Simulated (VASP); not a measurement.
# BeAl15N15 (a cell with a defect) in VASP: further runs

The runs below take BeAl15N15 (a cell with a defect) through single point, with LDA, PBE.

Program: VASP 6.6.1. These are calculated values, not measurements. Logs are shortened: lines on timing, memory, paths and dates and some standing lists are left out, and cuts for length are marked.

**1. The cell of the first run**

The cell holds a defect, 31 atoms: a = 6.260 Å, b = 6.260 Å, c = 10.035 Å, α = 90.00°, β = 90.00°, γ = 120.00°.

**2. Single point, LDA**

Contents of INCAR:

```
SYSTEM = BeAl15N15
PREC = Accurate
ENCUT = 520
EDIFF = 1E-6
ISMEAR = -1
SIGMA = 0.01
LREAL = Auto
LASPH = .TRUE.
NELM = 120
ALGO = Normal
ISIF = 2
LWAVE = .FALSE.
LCHARG = .TRUE.
LELF = .TRUE.
LVHAR = .TRUE.
NBANDS = 82
GGA_COMPAT = .FALSE.
```

Contents of KPOINTS:

```
Automatic mesh
0
Gamma
  1 1 1
  0.25 0.25 0.25
```

Contents of POSCAR:

```
BeAl15N15
1.0
    6.2595139100      0.0000000600      0.0000000000
   -3.1297570100      5.4208980300      0.0000000000
    0.0000000000      0.0000000000     10.0348065900
Al Be N
15 1 15
Direct
    0.3376045600      0.1651606600      0.2483025800
    0.3454869400      0.1541487600      0.7397646800
    0.1729533300      0.3294811900      1.0002402700
    0.3301852500      0.6682547700      0.2538324100
    0.1583721100      0.8575254600      0.5051996300
    0.3466140200      0.6584869000      0.7492506600
    0.1704682600      0.8304413400      0.9965857500
    0.8332621200      0.1705410000      0.2536734300
    0.6421294000      0.3413323400      0.5039881400
    0.8441240100      0.1549963200      0.7483019200
    0.6708780800      0.3311147000      0.9960641100
    0.8317900700      0.6684280100      0.2524630000
    0.6568219800      0.8437527400      0.4982691600
    0.8418398800      0.6581204300      0.7502795300
    0.6726212900      0.8304927300      1.0021916900
    0.1309259900      0.3691849200      0.4871761800
    0.1701944900      0.3318480800      0.1918166000
    0.3360437700      0.1650335000      0.9336473300
    0.2526617200      0.2455071600      0.5808005300
    0.3140213800      0.6774312600      0.4415807700
    0.1647943700      0.8311634000      0.1868663200
    0.3393715200      0.6629826000      0.9390377500
    0.1739058800      0.8102470100      0.6938495100
    0.8234384300      0.1859180900      0.4413179600
    0.6702446500      0.3345559300      0.1866206600
    0.8405413700      0.1647303000      0.9388630800
    0.6893737200      0.3263974600      0.6933600700
    0.8235066800      0.6781242500      0.4432864800
    0.6666371600      0.8344808900      0.1915431100
    0.8362317200      0.6652033300      0.9392112800
    0.6754125100      0.8243661600      0.6884277300
```

Potentials or basis: VASP PAW LDA potentials, release 64 (Al, Be, N).

Started as:

```sh
cat potpaw_LDA.64/Al/POTCAR potpaw_LDA.64/Be/POTCAR potpaw_LDA.64/N/POTCAR > POTCAR
mpirun -np 1 vasp_std > vasp.out
```

OUTCAR:

```text
SYSTEM = BeAl15N15
   PREC = Accurate
   ENCUT = 520
   EDIFF = 1E-6
   ISMEAR = -1
   LREAL = Auto
   LASPH = .TRUE.
   NELM = 120
   ISIF = 2

 ion  position               nearest neighbor table
   1  0.338  0.165  0.248-  17 1.90  25 1.91  21 1.91   9 3.05   3 3.06   5 3.07   8 3.09   4 3.09
                            11 3.11   7 3.11  12 3.12  12 3.14   4 3.17   8 3.17
   2  0.345  0.154  0.740-  19 1.88  23 1.92  27 1.92  18 1.95   5 2.86   9 2.87   6 3.11   7 3.12
                            10 3.12  11 3.12  14 3.13  14 3.13  10 3.14   6 3.15   3 3.22
   3  0.173  0.329  0.000-  18 1.90  26 1.90  22 1.91  17 1.92   1 3.06   6 3.09  10 3.09  11 3.11
                             7 3.12  15 3.13  15 3.13   4 3.14   8 3.14   7 3.14  11 3.15   2 3.22
   4  0.330  0.668  0.254-  20 1.89  21 1.90  17 1.93  29 1.93  16 2.86  13 3.03   1 3.09   8 3.11
                             7 3.12  12 3.12  15 3.13   3 3.14  12 3.14   8 3.15   1 3.17   5 3.19
   5  0.158  0.858  0.505-  28 1.92  23 1.93  20 1.93  19 2.32   2 2.86  14 3.01   9 3.03   1 3.07
                            12 3.10  13 3.10  13 3.16   4 3.19   6 3.23   9 3.23
   6  0.347  0.658  0.749-  23 1.85  31 1.88  22 1.91  13 3.03   3 3.09  15 3.09  14 3.10   2 3.11
                            10 3.11   7 3.12  10 3.15   2 3.15  14 3.16   5 3.23
   7  0.170  0.830  0.997-  30 1.90  21 1.91  22 1.91  18 1.92  14 3.05   1 3.11   4 3.12   3 3.12
                            15 3.12   6 3.12   2 3.12  11 3.13  11 3.13  15 3.14   3 3.14  12 3.16
   8  0.833  0.171  0.254-  24 1.89  25 1.90  29 1.93  17 1.93  16 2.86  13 3.03   1 3.09   4 3.11
                            12 3.12  11 3.12  15 3.13  12 3.14   3 3.14   4 3.15   1 3.17   9 3.19
   9  0.642  0.341  0.504-  28 1.93  24 1.93  27 1.93  19 2.33   2 2.87  14 3.02   5 3.03   1 3.05
                            12 3.09  13 3.10  13 3.16   8 3.19   5 3.23  10 3.23
  10  0.844  0.155  0.748-  27 1.85  31 1.89  26 1.91  13 3.03   3 3.09  15 3.10  14 3.10   6 3.11
                             2 3.12  11 3.13   2 3.14   6 3.15  14 3.16   9 3.23
  11  0.671  0.331  0.996-  30 1.90  26 1.91  25 1.91  18 1.92  14 3.04   1 3.11   3 3.11   2 3.12
                            15 3.12   8 3.12  10 3.13   7 3.13   7 3.13  15 3.14   3 3.15  12 3.16
  12  0.832  0.668  0.252-  29 1.90  28 1.92  21 1.92  25 1.93  15 3.06   9 3.09   5 3.10  13 3.11
                             4 3.12   8 3.12   1 3.12   1 3.14   8 3.14   4 3.14   7 3.16  11 3.16
  13  0.657  0.844  0.498-  28 1.88  31 1.92  24 1.94  20 1.94   4 3.03   8 3.03  10 3.03   6 3.03
                             5 3.10   9 3.10  12 3.11   9 3.16   5 3.16  14 3.23
  14  0.842  0.658  0.750-  27 1.89  23 1.89  30 1.90  31 1.91   5 3.01   9 3.02  11 3.04   7 3.05
                             6 3.10  10 3.10   2 3.13   2 3.13  15 3.13  10 3.16   6 3.16  13 3.23
  15  0.673  0.830  0.002-  30 1.89  29 1.90  22 1.91  26 1.92  12 3.06   6 3.09  10 3.10   7 3.12
                            11 3.12   8 3.13   3 3.13   3 3.13  14 3.13   4 3.13  11 3.14   7 3.14
  16  0.131  0.369  0.487-  19 1.63  24 1.74  20 1.74   8 2.86   4 2.86
  17  0.170  0.332  0.192-   1 1.90   3 1.92   4 1.93   8 1.93
  18  0.336  0.165  0.934-   3 1.90  11 1.92   7 1.92   2 1.95
  19  0.253  0.246  0.581-  16 1.63   2 1.88   5 2.32   9 2.33
  20  0.314  0.677  0.442-  16 1.74   4 1.89   5 1.93  13 1.94
  21  0.165  0.831  0.187-   4 1.90   7 1.91   1 1.91  12 1.92
  22  0.339  0.663  0.939-   6 1.91   3 1.91   7 1.91  15 1.91
  23  0.174  0.810  0.694-   6 1.85  14 1.89   2 1.92   5 1.93
  24  0.823  0.186  0.441-  16 1.74   8 1.89   9 1.93  13 1.94
  25  0.670  0.335  0.187-   8 1.90   1 1.91  11 1.91  12 1.93
  26  0.841  0.165  0.939-   3 1.90  11 1.91  10 1.91  15 1.92
  27  0.689  0.326  0.693-  10 1.85  14 1.89   2 1.92   9 1.93
  28  0.824  0.678  0.443-  13 1.88  12 1.92   5 1.92   9 1.93
  29  0.667  0.834  0.192-  12 1.90  15 1.90   8 1.93   4 1.93
  30  0.836  0.665  0.939-  15 1.89  14 1.90  11 1.90   7 1.90
  31  0.675  0.824  0.688-   6 1.88  10 1.89  14 1.91  13 1.92

  LATTYP: Found a hexagonal cell.
 ALAT       =     6.2595139100
 C/A-ratio  =     1.6031287308

  Lattice vectors:

 A1 = (   6.2595139100,   0.0000000600,   0.0000000000)
 A2 = (  -3.1297570100,   5.4208980300,   0.0000000000)
 A3 = (   0.0000000000,   0.0000000000,  10.0348065900)

Analysis of symmetry for initial positions (statically):
=====================================================================
 Subroutine PRICEL returns:
 Original cell was already a primitive cell.

 Routine SETGRP: Setting up the symmetry group for a
 hexagonal supercell.

 Subroutine GETGRP returns: Found  1 space group operations
 (whereof  1 operations were pure point group operations)
 out of a pool of 24 trial point group operations.

The static configuration has the point symmetry C_1 .

Analysis of symmetry for dynamics (positions and initial velocities):
=====================================================================
 Subroutine PRICEL returns:
 Original cell was already a primitive cell.

 Routine SETGRP: Setting up the symmetry group for a
 hexagonal supercell.

 Subroutine GETGRP returns: Found  1 space group operations
[... 106 lines left out ...]
     0.184471279  0.184471279  0.099653141

  Shift w.r.t. Gamma in fractional coordinates (k-lattice)
     0.250000000  0.250000000  0.250000000

 Subroutine IBZKPT returns following result:
 ===========================================

 Found      6 irreducible k-points:

 Following reciprocal coordinates:
            Coordinates               Weight
  0.250000  0.250000  0.250000      2.000000
 -0.250000  0.500000  0.250000      2.000000
  0.500000  0.250000  0.250000      2.000000
 -0.250000 -0.250000  0.250000      2.000000
  0.250000  0.500000  0.250000      2.000000
  0.500000 -0.250000  0.250000      2.000000
   k-points           NKPTS =      6   k-points in BZ     NKDIM =      6   number of bands    NBANDS=     82
   number of dos      NEDOS =    301   number of ions     NIONS =     31
   total plane-waves  NPLWV = 184320
   dimension x,y,z NGX =    48 NGY =   48 NGZ =   80
   dimension x,y,z NGXF=    96 NGYF=   96 NGZF=  160
   ions per type =              15   1  15
   NGX,Y,Z   is equivalent  to a cutoff of  12.75, 12.75, 13.25 a.u.
   NGXF,Y,Z  is equivalent  to a cutoff of  25.50, 25.50, 26.51 a.u.
 SYSTEM =  BeAl15N15
   PREC   = accura    normal or accurate (medium, high low for compatibility)
   ISTART =      0    job   : 0-new  1-cont  2-samecut
   ICHARG =      2    charge: 1-file 2-atom 10-const
   ISPIN  =      1    spin polarized calculation?
   LNONCOLLINEAR =      F non collinear calculations
   LSORBIT =      F    spin-orbit coupling
   LASPH  =      T    aspherical Exc in radial PAW
   ENCUT  =  520.0 eV  38.22 Ry    6.18 a.u.  11.64 11.64 18.66*2*pi/ulx,y,z
   NELM   =    120;   NELMIN=  2; NELMDL= -5     # of ELM steps
   EDIFF  = 0.1E-05   stopping-criterion for ELM
   LREAL  =      T    real-space projection
   EDIFFG = 0.1E-04   stopping-criterion for IOM
   NSW    =      0    number of steps for IOM
   IBRION =     -1    ionic relax: 0-MD 1-quasi-New 2-CG
   NFREE  =      0    steps in history (QN), initial steepest desc. (CG)
   ISIF   =      2    stress and relaxation
   ISYM   =      2    0-nonsym 1-usesym 2-fastsym
   POTIM  = 0.5000    time-step for ionic-motion
   TEBEG  =    0.0;   TEEND  =   0.0 temperature during run
   PSTRESS=    0.0 pullay stress
   NELECT =     122.0000    total number of electrons
   NUPDOWN=      -1.0000    fix difference up-down
   EMIN   =  10.00;   EMAX   =-10.00  energy-range for DOS
   EFERMI =   0.00;   METHOD = LEGACY
   ISMEAR =    -1;   SIGMA  =   0.01  broadening in eV -4-tet -1-fermi 0-gaus
   EFERMI_NEDOS =   21; number of points for ismear=-14 and -15
   IALGO  =     38    algorithm
   IMIX   =      4    mixing-type and parameters
     AMIX     =   0.40;   BMIX     =  1.00
     AMIX_MAG =   1.60;   BMIX_MAG =  1.00
  volume/ion in A,a.u.               =      10.98        74.12
  Fermi-wavevector in a.u.,A,eV,Ry     =   1.162754  2.197286 18.395032  1.351997
  Thomas-Fermi vector in A             =   2.299311
   LORBIT       =      0    0 simple, 1 ext, 2 COOP (PROOUT), +10 PAW based schemes
   GGA     = CA    functional components
   LHFCALC =     F    Hartree Fock is set to
   AEXX    =    0.0000 exact exchange contribution
   IVDW    =     0    specifies the selected vdW correction
   LEPSILON=     F    determine dielectric tensor
   LRPA    =     F    only Hartree local field effects (RPA)
 non-spin polarized calculation
  energy-cutoff  :      520.00
  volume of cell :      340.50
 maximum number of plane-waves:      9148
 NGX is ok and might be reduce to    48
   NGX = 23   NGY = 23   NGZ = 37

 number of electron     122.0000004 magnetization

 Free energy of the ion-electron system (eV)
  ---------------------------------------------------
  ext. energy  EPLUGINS =         0.00000000
  ---------------------------------------------------
  free energy    TOTEN  =      -245.97755783 eV

  energy without entropy =     -245.97755783  energy(sigma->0) =     -245.97755783

 E-fermi :   7.3287     XC(G=0): -10.9907

 val. band max:        7.0843517822   @ k =  -0.2500  -0.2500   0.2500
 cond. band min:       8.2564065206   @ k =  -0.2500   0.5000   0.2500
 fundamental gap:      1.1720547384
 Fermi energy:         7.3286640397

 k-point     1 :       0.2500    0.2500    0.2500
  band No.  band energies     occupation
      1      -8.9846      2.00000
      2      -8.5407      2.00000
      3      -8.3845      2.00000
      4      -8.2629      2.00000
      5      -7.9950      2.00000
      6      -7.8576      2.00000
[... 445 lines left out ...]
     72      11.9356      0.00000
     73      12.0999      0.00000
 [bands above 73 left out]

------------------------ aborting loop because EDIFF is reached ----------------------------------------

  FORCE on cell =-STRESS in cart. coord.  units (eV):
  Direction    XX          YY          ZZ          XY          YZ          ZX
  --------------------------------------------------------------------------------------
  -------------------------------------------------------------------------------------
  Total      -20.4828719    -24.9685966    -15.7896443     -3.5344204     -2.2268096      3.7881541
  in kB      -96.3785918   -117.4853893    -74.2954253    -16.6306007    -10.4778653     17.8245004
  external PRESSURE =     -96.0531355 kB  Pullay stress =       0.0000000 kB

 VOLUME and BASIS-vectors are now :
 -----------------------------------------------------------------------------
  energy-cutoff  :      520.00
  volume of cell :      340.50
      direct lattice vectors                 reciprocal lattice vectors
     6.259513910  0.000000060  0.000000000     0.159756813  0.092235641  0.000000000
    -3.129757010  5.420898030  0.000000000    -0.000000002  0.184471279  0.000000000
     0.000000000  0.000000000 10.034806590     0.000000000  0.000000000  0.099653141

 POSITION                                       TOTAL-FORCE (eV/Angst)
 -----------------------------------------------------------------------------------
      1.59633      0.89532      2.49167         0.124960     -0.156605     -0.211816
      1.68013      0.83562      7.42340         0.183677     -0.056988     -0.189621
      0.05141      1.78608      0.00241        -0.128287      0.099698      0.005730
     -0.02468      3.62254      2.54716         0.066240     -0.003448      0.054280
     -1.69251      4.64856      5.06958         0.103137     -0.121868      0.160133
      0.10873      3.56959      7.51859        -0.085319      0.078760      0.077650
[... 23 lines left out ...]
      3.15248      3.60600      9.42480         0.150675     -0.066901      0.016764
      1.64769      4.46880      6.90824        -0.009142      0.069766      0.106046
 -----------------------------------------------------------------------------------
    total drift:                               -0.003409     -0.001743      0.002858

  FREE ENERGIE OF THE ION-ELECTRON SYSTEM (eV)
  ---------------------------------------------------
  free  energy   TOTEN  =      -245.9775578348 eV

  energy  without entropy=     -245.9775578348  energy(sigma->0) =     -245.97755783
```

Wall time 5.6 min (1 thread of Intel Xeon 8481C, shared host); peak memory 0.4 GiB.

Results:

```yaml
Free_energy: -245.9776 eV
Pressure: -9.6 GPa
Largest_force: 0.394 eV/Å
Band_gap_on_the_k_mesh: 1.17 eV
```

Forces on the atoms (eV/Å):
```
Al   0.125 -0.157 -0.212
Al   0.184 -0.057 -0.190
Al  -0.128  0.100  0.006
Al   0.066 -0.003  0.054
Al   0.103 -0.122  0.160
Al  -0.085  0.079  0.078
Al  -0.125  0.016 -0.025
Al   0.089 -0.069  0.066
Al   0.192  0.005  0.244
Al  -0.177  0.042  0.097
Al  -0.057  0.084  0.013
Al   0.104 -0.041 -0.023
Al  -0.226  0.118 -0.032
Al   0.164 -0.102  0.025
Al  -0.119  0.080 -0.011
Be  -0.133  0.081 -0.061
N   -0.129  0.062  0.090
N    0.136 -0.065 -0.042
N    0.120 -0.068  0.192
N    0.177 -0.100  0.022
N   -0.063  0.130  0.013
N    0.123 -0.122  0.066
N   -0.167  0.305 -0.141
N    0.131 -0.058  0.032
N   -0.203  0.148 -0.016
N    0.150 -0.189  0.007
N   -0.288 -0.060 -0.146
N    0.047 -0.110 -0.376
N   -0.150  0.071 -0.015
N    0.151 -0.067  0.017
N   -0.009  0.070  0.106
```

Levels at points of the mesh, in eV from the valence-band top:
| k point | band 57 | band 58 | band 59 | band 60 | band 61 | band 62 | band 63 | band 64 | band 65 | band 66 |
| --- | --- | --- | --- | --- | --- | --- | --- | --- | --- | --- |
| (0.25, 0.25, 0.25) | -2.38 | -2.22 | -2.04 | -1.84 | 0.00 | 1.26 | 1.99 | 2.58 | 2.94 | 3.32 |

Caveat: the k points lie up to 0.58 Å⁻¹ apart.

**3. Single point, PBE**

Contents of INCAR:

```
SYSTEM = BeAl15N15
ALGO     = Normal         ! electronic algorithm
EDIFF    = 1E-6           ! SCF threshold, eV
ENCUT    = 520            ! plane-wave cutoff, eV
GGA      = PE             ! functional
GGA_COMPAT= .FALSE.      
ISIF     = 2              ! what is computed and relaxed
ISMEAR   = -1             ! smearing method
LASPH    = .TRUE.         ! aspherical terms in the spheres
LCHARG   = .TRUE.         ! write CHGCAR
LELF     = .TRUE.         ! ELF
LREAL    = Auto         
LVHAR    = .TRUE.       
LWAVE    = .FALSE.        ! write WAVECAR
NBANDS   = 82             ! bands
NELECT   = 120.0        
NELM     = 120            ! most SCF steps
PREC     = Accurate       ! precision mode
SIGMA    = 0.01           ! smearing width, eV
```

KPOINTS is that of step 2.

Contents of POSCAR:

```
BeAl15N15
1.0
    6.2595139100      0.0000000600      0.0000000000
   -3.1297570100      5.4208980300      0.0000000000
    0.0000000000      0.0000000000     10.0348065900
Al Be N
15 1 15
Direct
    0.3341391073      0.1667852771      0.1927542881
    0.3291907739      0.1710168638      0.7519844984
    0.1613476526      0.3393672008      0.9960790884
    0.3340272031      0.6627990344      0.2525882265
    0.1455777329      0.7836515219      0.5098783872
    0.3373938112      0.6668278871      0.7497434985
    0.1620740214      0.8240830146      0.9960786897
    0.8379926295      0.1666830744      0.2525279364
    0.7168474598      0.3549542800      0.5098998126
    0.8333252280      0.1628752183      0.7498345815
    0.6766423154      0.3387080792      0.9962050499
    0.8325756662      0.6679719725      0.2477701964
    0.6663913882      0.8340699152      0.5035356641
    0.8295784706      0.6710830807      0.7528065372
    0.6653727159      0.8351123624      1.0018566785
    0.1357274835      0.3645126658      0.5215099019
    0.1666424594      0.3345316551      0.1880593296
    0.3318220686      0.1688290344      0.9478425832
    0.1664116417      0.3331536546      0.6832913957
    0.3266098201      0.6517958760      0.4436567820
    0.1665988637      0.8271411794      0.1914671681
    0.3332395786      0.6692295188      0.9376795572
    0.1688527945      0.8372769539      0.6899038799
    0.8484696779      0.1737082941      0.4436306729
    0.6736622004      0.3339441084      0.1914269082
    0.8312586044      0.1673503071      0.9378288376
    0.6629771654      0.3317640270      0.6899246077
    0.8325866139      0.6677347425      0.4396682647
    0.6673084741      0.8332447751      0.1928984861
    0.8309550996      0.6697666936      0.9401959983
    0.6674500750      0.8329486987      0.6899380609
```

Potentials or basis: VASP PAW PBE potentials, release 64 (Al, Be, N).

Started as:

```sh
cat potpaw_PBE.64/Al/POTCAR potpaw_PBE.64/Be/POTCAR potpaw_PBE.64/N/POTCAR > POTCAR
mpirun -np 1 vasp_std > vasp.out
```

It took 8.7 min on 1 thread of Intel Xeon 8481C, shared host; peak memory 0.48 GiB.

Results (log left out):

```yaml
Free_energy: -241.2463 eV
Largest_force: 0.281 eV/Å
```

Forces in eV/Å, atoms in the order of the input:
```
Al   0.172 -0.119  0.002
Al   0.132 -0.066  0.006
Al  -0.148  0.076 -0.009
Al   0.107 -0.067 -0.009
Al  -0.017  0.061  0.062
Al   0.098 -0.064 -0.014
Al  -0.090  0.072  0.030
Al   0.129 -0.065 -0.007
Al  -0.062 -0.028  0.073
Al   0.081 -0.047 -0.006
Al  -0.105  0.036  0.005
Al   0.102 -0.054  0.003
Al  -0.092  0.050 -0.002
Al   0.109 -0.073  0.000
Al  -0.140  0.086  0.007
Be  -0.091  0.049 -0.173
N   -0.247  0.116  0.069
N    0.171 -0.097 -0.026
N   -0.150  0.126 -0.001
N    0.216 -0.013  0.036
N   -0.108  0.129 -0.053
N    0.188 -0.110  0.029
N   -0.155  0.083  0.027
N    0.120 -0.172  0.030
N   -0.173  0.047 -0.049
N    0.199 -0.108  0.016
N   -0.134  0.077  0.026
N    0.040 -0.011 -0.040
N   -0.169  0.105  0.014
N    0.182 -0.107 -0.034
N   -0.165  0.088 -0.013
```

Levels at points of the mesh, in eV from the Fermi level:
| k point | band 57 | band 58 | band 59 | band 60 | band 61 | band 62 | band 63 | band 64 |
| --- | --- | --- | --- | --- | --- | --- | --- | --- |
| (0.25, 0.25, 0.25) | -0.63 | -0.54 | -0.51 | -0.35 | 2.23 | 4.17 | 4.81 | 5.41 |

Caveat: the k points lie up to 0.58 Å⁻¹ apart; the cell carries a net charge on a neutralising background, which shifts energy and pressure; the cell is charged against a uniform background, so pressure and absolute levels hang on convention.
